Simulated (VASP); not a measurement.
**GaN: single point with PBE**

The system is GaN.

```
Ga N
1.0
     3.18000    0.00000    0.00000
    -1.59000    2.75396    0.00000
     0.00000    0.00000    5.16600
Ga N
2 2
Direct
  0.33333 0.66667 0.99894
  0.66667 0.33333 0.49894
  0.33333 0.66667 0.37606
  0.66667 0.33333 0.87606
```

- Program: VASP 6.6.1
- Task: single point
- Functional: PBE
- Potentials or basis: VASP PAW PBE potentials, release 64 (Ga_d, N)
- Cutoff: 600 eV
- k mesh: 12 × 12 × 6
- Occupations: gaussian, width 0.02 eV
- Spin: no spin polarisation

```
Pressure               : 7.2 GPa
Band gap on the k mesh : 1.99 eV
```

Stress tensor (GPa, compression positive):
```
6.90 0.00 0.00
0.00 6.90 0.00
0.00 0.00 7.76
```

Levels at points of the mesh, in eV from the valence-band top:
```
           k point  band 14  band 15  band 16  band 17  band 18  band 19  band 20  band 21  band 22  band 23
(0.00, 0.00, 0.00)    -1.05    -1.05    -0.03     0.00     0.00     1.99     4.29     9.28     9.93     9.93
(0.50, 0.00, 0.00)    -5.31    -4.23    -2.78    -2.22    -1.01     5.08     5.63     6.10     8.68    10.44
(0.00, 0.00, 0.50)    -3.84    -0.54    -0.54    -0.54    -0.54     4.31     4.31     8.54     8.54    10.45
(0.50, 0.00, 0.50)    -6.64    -1.97    -1.97    -1.89    -1.89     4.45     4.45     7.83     7.83    10.03
```

Wall time 84 s on 1 thread of Intel Xeon 8481C, with other jobs on the host, peak memory 0.23 GiB.

Caveat: the cell stands under pressure.
